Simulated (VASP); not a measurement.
# Mn (P6/mmm) in VASP: notebook, part 2 of 2

VASP 6.6.1.

## (5) Single point, LDA (8.90 Å³/atom)

This run uses another cell than the first one, of 8.90 Å³/atom.

File INCAR:

```
PREC     = Accurate       # precision mode
ENCUT    = 680            # plane-wave cutoff, eV
EDIFF    = 1E-6           # SCF threshold, eV
ISMEAR   = -1             # smearing method
SIGMA    = 0.1            # smearing width, eV
LREAL    = False          # projectors in reciprocal space
LASPH    = True           # aspherical terms in the spheres
NELM     = 120            # most SCF steps
ALGO     = Normal         # electronic algorithm
ISIF     = 2              # what is computed and relaxed
LWAVE    = False          # write WAVECAR
LCHARG   = False          # write CHGCAR
NBANDS   = 30             # bands
GGA_COMPAT= False
```

File KPOINTS:

```
Automatic mesh
0
Gamma
  11 11 15
```

File POSCAR:

```
Mn
1.0
    3.6590652564      0.0000000000      0.0000000000
   -1.8295326282      3.1688434661      0.0000000000
    0.0000000000      0.0000000000      2.3022331144
Mn
3
Direct
    1.0000000000      1.0000000000      0.0000000000
    0.3333333333      0.6666666667      0.5000000000
    0.6666666667      0.3333333333      0.5000000000
```

Potentials or basis: VASP PAW LDA potentials, release 64 (Mn_sv).

Run with:

```
$ cat potpaw_LDA.64/Mn_sv/POTCAR > POTCAR
$ mpirun -np 1 vasp_std > vasp.out
```

OUTCAR:

```text
PREC = Accurate
   ENCUT = 680
   EDIFF = 1E-6
   ISMEAR = -1
   LREAL = False
   LASPH = True
   NELM = 120
   ISIF = 2

 ion  position               nearest neighbor table
   1  0.000  0.000  0.000-   2 2.41   3 2.41   2 2.41   3 2.41   2 2.41   2 2.41   3 2.41   3 2.41
                             3 2.41   3 2.41   2 2.41   2 2.41
   2  0.333  0.667  0.500-   3 2.11   3 2.11   3 2.11   1 2.41   1 2.41   1 2.41   1 2.41   1 2.41
                             1 2.41
   3  0.667  0.333  0.500-   2 2.11   2 2.11   2 2.11   1 2.41   1 2.41   1 2.41   1 2.41   1 2.41
                             1 2.41

  LATTYP: Found a hexagonal cell.
 ALAT       =     3.6590652564
 C/A-ratio  =     0.6291861317

  Lattice vectors:

 A1 = (   3.6590652564,   0.0000000000,   0.0000000000)
 A2 = (  -1.8295326282,   3.1688434661,   0.0000000000)
 A3 = (   0.0000000000,   0.0000000000,   2.3022331144)

Analysis of symmetry for initial positions (statically):
=====================================================================
 Subroutine PRICEL returns:
 Original cell was already a primitive cell.

 Routine SETGRP: Setting up the symmetry group for a
 hexagonal supercell.

 Subroutine GETGRP returns: Found 24 space group operations
 (whereof 24 operations were pure point group operations)
 out of a pool of 24 trial point group operations.

The static configuration has the point symmetry D_6h.

Analysis of symmetry for dynamics (positions and initial velocities):
=====================================================================
 Subroutine PRICEL returns:
 Original cell was already a primitive cell.

 Routine SETGRP: Setting up the symmetry group for a
 hexagonal supercell.

 Subroutine GETGRP returns: Found 24 space group operations
 (whereof 24 operations were pure point group operations)
 out of a pool of 24 trial point group operations.

The dynamic configuration has the point symmetry D_6h.

 Subroutine INISYM returns: Found 24 space group operations
 (whereof 24 operations are pure point group operations),
 and found     1 'primitive' translations

----------------------------------------------------------------------------------------

                                     Primitive cell

  volume of cell :      26.6944

  direct lattice vectors                    reciprocal lattice vectors
     3.659065256  0.000000000  0.000000000     0.273293841  0.157786273  0.000000000
    -1.829532628  3.168843466  0.000000000     0.000000000  0.315572546  0.000000000
     0.000000000  0.000000000  2.302233114     0.000000000  0.000000000  0.434360879

  length of vectors
     3.659065256  3.659065256  2.302233114     0.315572546  0.315572546  0.434360879

  position of ions in fractional coordinates (direct lattice)
     0.000000000  0.000000000  0.000000000
     0.333333333  0.666666667  0.500000000
     0.666666667  0.333333333  0.500000000

  ion indices of the primitive-cell ions
   primitive index   ion index
                 1           1
                 2           2
                 3           3

----------------------------------------------------------------------------------------

 KPOINTS: Automatic mesh

Automatic generation of k-mesh.
 Grid dimensions read from file:
 generate k-points for:   11   11   15

 Generating k-lattice:

  Cartesian coordinates                     Fractional coordinates (reciprocal lattice)
     0.024844895  0.014344207  0.000000000     0.090909091  0.000000000  0.000000000
     0.000000000  0.028688413  0.000000000     0.000000000  0.090909091  0.000000000
     0.000000000  0.000000000  0.028957392     0.000000000  0.000000000  0.066666667

  Length of vectors
     0.028688413  0.028688413  0.028957392

  Shift w.r.t. Gamma in fractional coordinates (k-lattice)
     0.000000000  0.000000000  0.000000000

 Subroutine IBZKPT returns following result:
 ===========================================

 Found    128 irreducible k-points:

 Following reciprocal coordinates:
            Coordinates               Weight
  0.000000  0.000000  0.000000      1.000000
  0.090909 -0.000000  0.000000      6.000000
  0.181818 -0.000000  0.000000      6.000000
  0.272727 -0.000000  0.000000      6.000000
  0.363636 -0.000000  0.000000      6.000000
  0.454545 -0.000000  0.000000      6.000000
[... 16 lines left out ...]
  0.090909  0.090909  0.066667     12.000000
  0.181818  0.090909  0.066667     24.000000
 [... further k-points ...]
   k-points           NKPTS =    128   k-points in BZ     NKDIM =    128   number of bands    NBANDS=     30
   number of dos      NEDOS =    301   number of ions     NIONS =      3
   total plane-waves  NPLWV =  20480
   dimension x,y,z NGX =    32 NGY =   32 NGZ =   20
   dimension x,y,z NGXF=    64 NGYF=   64 NGZF=   40
   ions per type =               3
   NGX,Y,Z   is equivalent  to a cutoff of  14.54, 14.54, 14.44 a.u.
   NGXF,Y,Z  is equivalent  to a cutoff of  29.08, 29.08, 28.88 a.u.
 SYSTEM =  unknown system
   PREC   = accura    normal or accurate (medium, high low for compatibility)
   ISTART =      0    job   : 0-new  1-cont  2-samecut
   ICHARG =      2    charge: 1-file 2-atom 10-const
   ISPIN  =      1    spin polarized calculation?
   LNONCOLLINEAR =      F non collinear calculations
   LSORBIT =      F    spin-orbit coupling
   LASPH  =      T    aspherical Exc in radial PAW
   ENCUT  =  680.0 eV  49.98 Ry    7.07 a.u.   7.78  7.78  4.90*2*pi/ulx,y,z
   NELM   =    120;   NELMIN=  2; NELMDL= -5     # of ELM steps
   EDIFF  = 0.1E-05   stopping-criterion for ELM
   LREAL  =      F    real-space projection
   EDIFFG = 0.1E-04   stopping-criterion for IOM
   NSW    =      0    number of steps for IOM
   IBRION =     -1    ionic relax: 0-MD 1-quasi-New 2-CG
   NFREE  =      0    steps in history (QN), initial steepest desc. (CG)
   ISIF   =      2    stress and relaxation
   ISYM   =      2    0-nonsym 1-usesym 2-fastsym
   POTIM  = 0.5000    time-step for ionic-motion
   TEBEG  =    0.0;   TEEND  =   0.0 temperature during run
   PSTRESS=    0.0 pullay stress
   NELECT =      45.0000    total number of electrons
   NUPDOWN=      -1.0000    fix difference up-down
   EMIN   =  10.00;   EMAX   =-10.00  energy-range for DOS
   EFERMI =   0.00;   METHOD = LEGACY
   ISMEAR =    -1;   SIGMA  =   0.10  broadening in eV -4-tet -1-fermi 0-gaus
   EFERMI_NEDOS =   21; number of points for ismear=-14 and -15
   IALGO  =     38    algorithm
   IMIX   =      4    mixing-type and parameters
     AMIX     =   0.40;   BMIX     =  1.00
     AMIX_MAG =   1.60;   BMIX_MAG =  1.00
  volume/ion in A,a.u.               =       8.90        60.05
  Fermi-wavevector in a.u.,A,eV,Ry     =   1.948374  3.681892 51.649893  3.796160
  Thomas-Fermi vector in A             =   2.976391
   LORBIT       =      0    0 simple, 1 ext, 2 COOP (PROOUT), +10 PAW based schemes
   GGA     = CA    functional components
   LHFCALC =     F    Hartree Fock is set to
   AEXX    =    0.0000 exact exchange contribution
   IVDW    =     0    specifies the selected vdW correction
   LEPSILON=     F    determine dielectric tensor
   LRPA    =     F    only Hartree local field effects (RPA)
 non-spin polarized calculation
  energy-cutoff  :      680.00
  volume of cell :       26.69
 maximum number of plane-waves:      1095
 NGX is ok and might be reduce to    32
   NGX = 15   NGY = 15   NGZ =  9

 number of electron      44.9999985 magnetization

 Free energy of the ion-electron system (eV)
  ---------------------------------------------------
  ext. energy  EPLUGINS =         0.00000000
  ---------------------------------------------------
  free energy    TOTEN  =       -30.06375405 eV

  energy without entropy =      -29.98276087  energy(sigma->0) =      -30.02325746

 E-fermi :  17.0832     XC(G=0): -15.6839

 val. band max:       17.0761102868   @ k =   0.1818   0.1818   0.4667
 cond. band min:      17.0838669091   @ k =   0.1818   0.0909   0.0000
 fundamental gap:      0.0077566223
 Fermi energy:        17.0832131030

 k-point     1 :       0.0000    0.0000    0.0000
  band No.  band energies     occupation
      1     -61.5283      2.00000
      2     -60.9957      2.00000
      3     -60.9920      2.00000
      4     -31.1217      2.00000
      5     -31.1217      2.00000
      6     -30.5738      2.00000
[... 781 lines left out ...]
     29      23.0432      0.00000
     30      23.4421      0.00000

 [... further k-points ...]

------------------------ aborting loop because EDIFF is reached ----------------------------------------

  FORCE on cell =-STRESS in cart. coord.  units (eV):
  Direction    XX          YY          ZZ          XY          YZ          ZX
  --------------------------------------------------------------------------------------
  -------------------------------------------------------------------------------------
  Total        9.1325414      9.1325414      8.4305589      0.0000000      0.0000000      0.0000000
  in kB      548.1280105    548.1280105    505.9955686      0.0000000      0.0000000      0.0000000
  external PRESSURE =     534.0838632 kB  Pullay stress =       0.0000000 kB

 VOLUME and BASIS-vectors are now :
 -----------------------------------------------------------------------------
  energy-cutoff  :      680.00
  volume of cell :       26.69
      direct lattice vectors                 reciprocal lattice vectors
     3.659065256  0.000000000  0.000000000     0.273293841  0.157786273  0.000000000
    -1.829532628  3.168843466  0.000000000     0.000000000  0.315572546  0.000000000
     0.000000000  0.000000000  2.302233114     0.000000000  0.000000000  0.434360879

 POSITION                                       TOTAL-FORCE (eV/Angst)
 -----------------------------------------------------------------------------------
      0.00000      0.00000      0.00000        -0.000000      0.000000      0.000000
     -0.00000      2.11256      1.15112         0.000000      0.000000      0.000000
      1.82953      1.05628      1.15112        -0.000000     -0.000000      0.000000
 -----------------------------------------------------------------------------------
    total drift:                               -0.000000      0.000000      0.000000

  FREE ENERGIE OF THE ION-ELECTRON SYSTEM (eV)
  ---------------------------------------------------
  free  energy   TOTEN  =       -30.0637540532 eV

  energy  without entropy=      -29.9827608716  energy(sigma->0) =      -30.02325746
```

It took 62 s on 1 thread of Intel Xeon 6975P-C (Granite Rapids), shared host; peak memory 0.2 GiB.

Results:

- Free energy: -30.0638 eV
- Pressure: 53.4 GPa
- Band gap on the k mesh: zero (an odd number of electrons rules out a gap without spin polarisation)

Stress tensor (GPa, compression positive):
```
54.81  0.00  0.00
 0.00 54.81  0.00
 0.00  0.00 50.60
```

Caveat: the cell stands under pressure; the run has no spin polarisation. Spin polarisation is off, so any magnetic state and its effect on volume and gap are missing.

## (6) The runs side by side

| potentials or basis | cell | k mesh | cutoff (eV) | gap on the mesh (eV) | pressure (GPa) |
| --- | --- | --- | --- | --- | --- |
| VASP PAW LDA potentials, release 64 (Mn_pv) | a = 3.818, b = 3.818, c = 2.402 Å, angles 90.0, 90.0, 120.0°, 3 atoms | 13 × 13 × 17 | 500 | none | 0.6 |
| VASP PAW LDA potentials, release 64 (Mn_sv) | a = 3.714, b = 3.714, c = 2.337 Å, angles 90.0, 90.0, 120.0°, 3 atoms | 11 × 11 × 15 | 680 | none | 31.2 |
| VASP PAW LDA potentials, release 64 (Mn_sv) | a = 3.659, b = 3.659, c = 2.302 Å, angles 90.0, 90.0, 120.0°, 3 atoms | 11 × 11 × 15 | 680 | none | 53.4 |

Alike in all rows: task single point; level LDA; no spin polarisation; smearing fermi-dirac 0.1 eV.

Caveats: the run has no spin polarisation; the cell stands under pressure (at least some runs).

Absolute energies hang on the potentials; compare differences alone.
